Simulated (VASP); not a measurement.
# TiTe2 in VASP: settings compared

TiTe2 is run at these levels: PBE, PBE0, r2SCAN; tasks: single point, relaxation of cell and atoms.

Everything below comes from runs of VASP 6.6.1. Logs are shortened: lines on timing, memory, paths and dates and some standing lists are left out, and cuts for length are marked.

## 1. The cell of the first run

The cell holds a slab with vacuum, 3 atoms: a = 3.767 Å, b = 3.767 Å, c = 31.574 Å, α = 90.00°, β = 90.00°, γ = 120.00°.

## 2. Single point, PBE, non-collinear spin, zero start, spin-orbit coupling

INCAR

```
  PREC = Accurate
  ENCUT = 520
  EDIFF = 1E-6
  ISMEAR = -1
  SIGMA = 0.02
  LREAL = False
  LASPH = True
  NELM = 150
  ALGO = Normal
  ISIF = 2
  LWAVE = False
  LCHARG = True
  LNONCOLLINEAR = True
  MAGMOM = 0 0 0 0 0 0 0 0 0
  LORBIT = 11
  LSORBIT = True
  GGA_COMPAT = False
  LORBMOM = True
  LMAXMIX = 4
  LDIPOL = True
  IDIPOL = 3
  DIPOL = 0.5 0.5 0.285
  GGA = PE
  LVHAR = True
  LVACPOTAV = True
  NBANDS = 37
```

KPOINTS

```
regular mesh
0
Gamma
  12 12 1
```

POSCAR

```
TiTe2
1.0
    3.7673810846      0.0000000000      0.0000000000
   -1.8836905423      3.2626477250      0.0000000000
    0.0000000000      0.0000000000     31.5739865632
Ti Te
1 2
Direct
    0.3333333333      0.6666666667      0.2850447783
    0.6666666667      0.3333333333      0.3408505278
    0.6666666667      0.3333333333      0.2292390288
```

Potentials or basis: VASP PAW PBE potentials, release 64 (Ti_sv, Te).

Command:

```bash
$ cat potpaw_PBE.64/Ti_sv/POTCAR potpaw_PBE.64/Te/POTCAR > POTCAR
$ mpirun -np 1 vasp_ncl > vasp.out
```

OUTCAR:

```text
PREC = Accurate
   ENCUT = 520
   EDIFF = 1E-6
   ISMEAR = -1
   LREAL = False
   LASPH = True
   NELM = 150
   ISIF = 2
   LNONCOLLINEAR = True
   LORBIT = 11
   LSORBIT = True
   GGA = PE

 ion  position               nearest neighbor table
   1  0.333  0.667  0.285-   3 2.80   2 2.80   3 2.80   2 2.80   3 2.80   2 2.80
   2  0.667  0.333  0.341-   1 2.80   1 2.80   1 2.80   3 3.52
   3  0.667  0.333  0.229-   1 2.80   1 2.80   1 2.80   2 3.52

  LATTYP: Found a hexagonal cell.
 ALAT       =     3.7673810846
 C/A-ratio  =     8.3808847192

  Lattice vectors:

 A1 = (   3.7673810846,   0.0000000000,   0.0000000000)
 A2 = (  -1.8836905423,   3.2626477250,   0.0000000000)
 A3 = (   0.0000000000,   0.0000000000,  31.5739865632)

Analysis of symmetry for initial positions (statically):
=====================================================================
 Subroutine PRICEL returns:
 Original cell was already a primitive cell.

 Routine SETGRP: Setting up the symmetry group for a
 hexagonal supercell.

 Subroutine GETGRP returns: Found 12 space group operations
 (whereof  6 operations were pure point group operations)
 out of a pool of 24 trial point group operations.

The static configuration has the point symmetry C_3v.
 The point group associated with its full space group is D_3h.

Analysis of symmetry for dynamics (positions and initial velocities):
=====================================================================
 Subroutine PRICEL returns:
 Original cell was already a primitive cell.

 Routine SETGRP: Setting up the symmetry group for a
 hexagonal supercell.

 Subroutine GETGRP returns: Found 12 space group operations
 (whereof  6 operations were pure point group operations)
 out of a pool of 24 trial point group operations.

The dynamic configuration has the point symmetry C_3v.
 The point group associated with its full space group is D_3h.

Analysis of structural, dynamic, and magnetic symmetry:
=====================================================================
 Subroutine PRICEL returns:
 Original cell was already a primitive cell.

 Routine SETGRP: Setting up the symmetry group for a
 hexagonal supercell.

 Subroutine GETGRP returns: Found 12 space group operations
 (whereof  6 operations were pure point group operations)
 out of a pool of 24 trial point group operations.

The overall configuration has the point symmetry C_3v.
 The point group associated with its full space group is D_3h.

 Subroutine INISYM returns: Found 12 space group operations
 (whereof  6 operations are pure point group operations),
 and found     1 'primitive' translations

----------------------------------------------------------------------------------------

                                     Primitive cell

  volume of cell :     388.0960

  direct lattice vectors                    reciprocal lattice vectors
     3.767381085  0.000000000  0.000000000     0.265436381  0.153249766  0.000000000
    -1.883690542  3.262647725  0.000000000     0.000000000  0.306499532  0.000000000
     0.000000000  0.000000000 31.573986563     0.000000000  0.000000000  0.031671642

  length of vectors
     3.767381085  3.767381085 31.573986563     0.306499532  0.306499532  0.031671642

  position of ions in fractional coordinates (direct lattice)
     0.333333333  0.666666667  0.285044778
     0.666666667  0.333333333  0.340850528
     0.666666667  0.333333333  0.229239029

  ion indices of the primitive-cell ions
   primitive index   ion index
                 1           1
                 2           2
                 3           3

----------------------------------------------------------------------------------------

 KPOINTS: regular mesh

Automatic generation of k-mesh.
 Grid dimensions read from file:
 generate k-points for:   12   12    1

 Generating k-lattice:

  Cartesian coordinates                     Fractional coordinates (reciprocal lattice)
     0.022119698  0.012770814  0.000000000     0.083333333 -0.000000000  0.000000000
     0.000000000  0.025541628  0.000000000     0.000000000  0.083333333  0.000000000
     0.000000000  0.000000000  0.031671642     0.000000000  0.000000000  1.000000000

  Length of vectors
     0.025541628  0.025541628  0.031671642

  Shift w.r.t. Gamma in fractional coordinates (k-lattice)
     0.000000000  0.000000000  0.000000000

 Subroutine IBZKPT returns following result:
 ===========================================

 Found     31 irreducible k-points:

 Following reciprocal coordinates:
[... 54 lines left out ...]
   PSTRESS=    0.0 pullay stress
   NELECT =      24.0000    total number of electrons
   NUPDOWN=      -1.0000    fix difference up-down
   EMIN   =  10.00;   EMAX   =-10.00  energy-range for DOS
   EFERMI =   0.00;   METHOD = LEGACY
   ISMEAR =    -1;   SIGMA  =   0.02  broadening in eV -4-tet -1-fermi 0-gaus
   EFERMI_NEDOS =   21; number of points for ismear=-14 and -15
   IALGO  =     38    algorithm
   IMIX   =      4    mixing-type and parameters
     AMIX     =   0.40;   BMIX     =  1.00
     AMIX_MAG =   1.60;   BMIX_MAG =  1.00
  volume/ion in A,a.u.               =     129.37       873.00
  Fermi-wavevector in a.u.,A,eV,Ry     =   0.647389  1.223388  5.702377  0.419113
  Thomas-Fermi vector in A             =   1.715681
   LORBIT       =     11    0 simple, 1 ext, 2 COOP (PROOUT), +10 PAW based schemes
   GGA     = PE    functional components
   LHFCALC =     F    Hartree Fock is set to
   AEXX    =    0.0000 exact exchange contribution
   IVDW    =     0    specifies the selected vdW correction
   LEPSILON=     F    determine dielectric tensor
   LRPA    =     F    only Hartree local field effects (RPA)
  energy-cutoff  :      520.00
  volume of cell :      388.10
 maximum number of plane-waves:     20990
   NGX = 13   NGY = 13   NGZ =117

 number of electron      24.0000001 magnetization      -0.0000000     -0.0000000     -0.0000000

 number of electron      24.0000001 magnetization       0.0000000      0.0000000      0.0000000

 dipolmoment           0.000000      0.000000     -0.000005 electrons x Angstroem

 number of electron      24.0000001 magnetization       0.0000000     -0.0000000      0.0000000

 dipolmoment           0.000000      0.000000      0.000005 electrons x Angstroem

 Free energy of the ion-electron system (eV)
  ---------------------------------------------------
  ext. energy  EPLUGINS =         0.00000000
  ---------------------------------------------------
  free energy    TOTEN  =       -16.09375961 eV

  energy without entropy =      -16.09349613  energy(sigma->0) =      -16.09362787

 E-fermi :  -2.7771     XC(G=0):  -2.4633

 val. band max:       -2.8231844275   @ k =   0.0000   0.0000   0.0000
 cond. band min:      -2.6896621199   @ k =  -0.4167   0.0000   0.0000
 fundamental gap:      0.1335223075
 Fermi energy:        -2.7771011070

 k-point     1 :       0.0000    0.0000    0.0000
  band No.  band energies     occupation
      1     -59.9896      1.00000
      2     -59.9896      1.00000
      3     -36.6735      1.00000
      4     -36.6735      1.00000
      5     -36.0655      1.00000
      6     -36.0655      1.00000
[... 925 lines left out ...]
     35       2.5527      0.00000
     36       2.5652      0.00000

 [... further k-points ...]

 [bands above 36 left out]

------------------------ aborting loop because EDIFF is reached ----------------------------------------

  FORCE on cell =-STRESS in cart. coord.  units (eV):
  Direction    XX          YY          ZZ          XY          YZ          ZX
  --------------------------------------------------------------------------------------
  -------------------------------------------------------------------------------------
  Total       -0.0694800     -0.0694800      0.7575961      0.0000000      0.0000000      0.0000000
  in kB       -0.2868346     -0.2868346      3.1275852      0.0000000      0.0000000      0.0000000
  external PRESSURE =       0.8513054 kB  Pullay stress =       0.0000000 kB

 VOLUME and BASIS-vectors are now :
 -----------------------------------------------------------------------------
  energy-cutoff  :      520.00
  volume of cell :      388.10
      direct lattice vectors                 reciprocal lattice vectors
     3.767381085  0.000000000  0.000000000     0.265436381  0.153249766  0.000000000
    -1.883690542  3.262647725  0.000000000     0.000000000  0.306499532  0.000000000
     0.000000000  0.000000000 31.573986563     0.000000000  0.000000000  0.031671642

 POSITION                                       TOTAL-FORCE (eV/Angst)
 -----------------------------------------------------------------------------------
     -0.00000      2.17510      9.00000        -0.000000      0.000000     -0.000000
      1.88369      1.08755     10.76201         0.000000     -0.000000      0.218099
      1.88369      1.08755      7.23799         0.000000     -0.000000     -0.218099
 -----------------------------------------------------------------------------------
    total drift:                                0.000000     -0.000000      0.000054

  FREE ENERGIE OF THE ION-ELECTRON SYSTEM (eV)
  ---------------------------------------------------
  free  energy   TOTEN  =       -16.0937596134 eV

  energy  without entropy=      -16.0934961311  energy(sigma->0) =      -16.09362787

 vacuum level on the upper side and lower side of the slab         2.439         2.438

 orbital moment (x)

 # of ion     p       d       tot
 ----------------------------------------
  1         0.000   0.000   0.000
  2        -0.000  -0.000  -0.000
  3         0.000   0.000   0.000
 ----------------------------------------
           -0.000  -0.000  -0.000

 orbital moment (y)

 # of ion     p       d       tot
 ----------------------------------------
  1        -0.000  -0.000  -0.000
  2        -0.000   0.000  -0.000
  3         0.000  -0.000   0.000
 ----------------------------------------
           -0.000  -0.000  -0.000

 orbital moment (z)

 # of ion     p       d       tot
 ----------------------------------------
  1         0.000  -0.000  -0.000
  2         0.000   0.000   0.000
  3         0.000   0.000   0.000
 ----------------------------------------
            0.000  -0.000  -0.000

 Spin-Orbit-Coupling matrix elements

 Ion:    1  E_soc:     -0.0151086
 l=   1
     0.0000000    -0.0018507    -0.0019318
    -0.0018507     0.0000000    -0.0018507
    -0.0019318    -0.0018507     0.0000000
 l=   2
     0.0000000    -0.0001397     0.0000000    -0.0001397    -0.0004973
    -0.0001397     0.0000000    -0.0004135    -0.0000381    -0.0001397
     0.0000000    -0.0004135     0.0000000    -0.0004135     0.0000000
    -0.0001397    -0.0000381    -0.0004135     0.0000000    -0.0001397
    -0.0004973    -0.0001397     0.0000000    -0.0001397     0.0000000
 l=   3
     0.0000000     0.0000000     0.0000000     0.0000000     0.0000000     0.0000000     0.0000000
     0.0000000     0.0000000     0.0000000     0.0000000     0.0000000     0.0000000     0.0000000
     0.0000000     0.0000000     0.0000000     0.0000000     0.0000000     0.0000000     0.0000000
     0.0000000     0.0000000     0.0000000     0.0000000     0.0000000     0.0000000     0.0000000
[... 29 lines left out ...]
 l=   2
     0.0000000    -0.0000166     0.0000000    -0.0000166    -0.0000994
    -0.0000166     0.0000000    -0.0000476     0.0000385    -0.0000166
     0.0000000    -0.0000476     0.0000000    -0.0000476     0.0000000
    -0.0000166     0.0000385    -0.0000476     0.0000000    -0.0000166
    -0.0000994    -0.0000166     0.0000000    -0.0000166     0.0000000
 l=   3
     0.0000000     0.0000000     0.0000000     0.0000000     0.0000000     0.0000000     0.0000000
     0.0000000     0.0000000     0.0000000     0.0000000     0.0000000     0.0000000     0.0000000
     0.0000000     0.0000000     0.0000000     0.0000000     0.0000000     0.0000000     0.0000000
     0.0000000     0.0000000     0.0000000     0.0000000     0.0000000     0.0000000     0.0000000
     0.0000000     0.0000000     0.0000000     0.0000000     0.0000000     0.0000000     0.0000000
     0.0000000     0.0000000     0.0000000     0.0000000     0.0000000     0.0000000     0.0000000
     0.0000000     0.0000000     0.0000000     0.0000000     0.0000000     0.0000000     0.0000000

 total charge

# of ion       s       p       d       tot
------------------------------------------
    1        2.162   6.110   1.871  10.143
    2        1.381   2.005   0.033   3.419
    3        1.381   2.005   0.033   3.419
--------------------------------------------------
tot          4.924  10.121   1.936  16.982

 magnetization (x)

# of ion       s       p       d       tot
------------------------------------------
    1        0.000  -0.000   0.000   0.000
    2        0.000  -0.000  -0.000  -0.000
    3       -0.000   0.000   0.000   0.000
--------------------------------------------------
tot          0.000  -0.000  -0.000  -0.000

 magnetization (y)

# of ion       s       p       d       tot
------------------------------------------
    1        0.000  -0.000  -0.000  -0.000
    2        0.000   0.000   0.000   0.000
    3        0.000   0.000   0.000   0.000
--------------------------------------------------
tot          0.000   0.000  -0.000   0.000

 magnetization (z)

# of ion       s       p       d       tot
------------------------------------------
    1        0.000   0.000  -0.000  -0.000
    2        0.000  -0.000   0.000  -0.000
    3        0.000  -0.000   0.000  -0.000
--------------------------------------------------
tot          0.000  -0.000  -0.000  -0.000
```

Run time: 47 min. Hardware: 1 thread of Oxide Virtual Turin-like, shared host; peak memory 1.5 GiB.

What came out:

| Item | Value |
| --- | --- |
| Free energy | -16.0938 eV |
| Largest force | 0.218 eV/Å |
| Net moment | 0.00 μB per cell |
| Valence electrons inside the program's atomic spheres | Ti 10.14; Te 3.42 |

Forces on the atoms (eV/Å):
```
Ti   0.000  0.000  0.000
Te   0.000  0.000  0.218
Te   0.000  0.000 -0.218
```

Moments on the atoms (μB; x, y, z):
```
Ti  0.00 0.00 0.00
Te  0.00 0.00 0.00
Te  0.00 0.00 0.00
```

(Continued in part 2 of 2.)
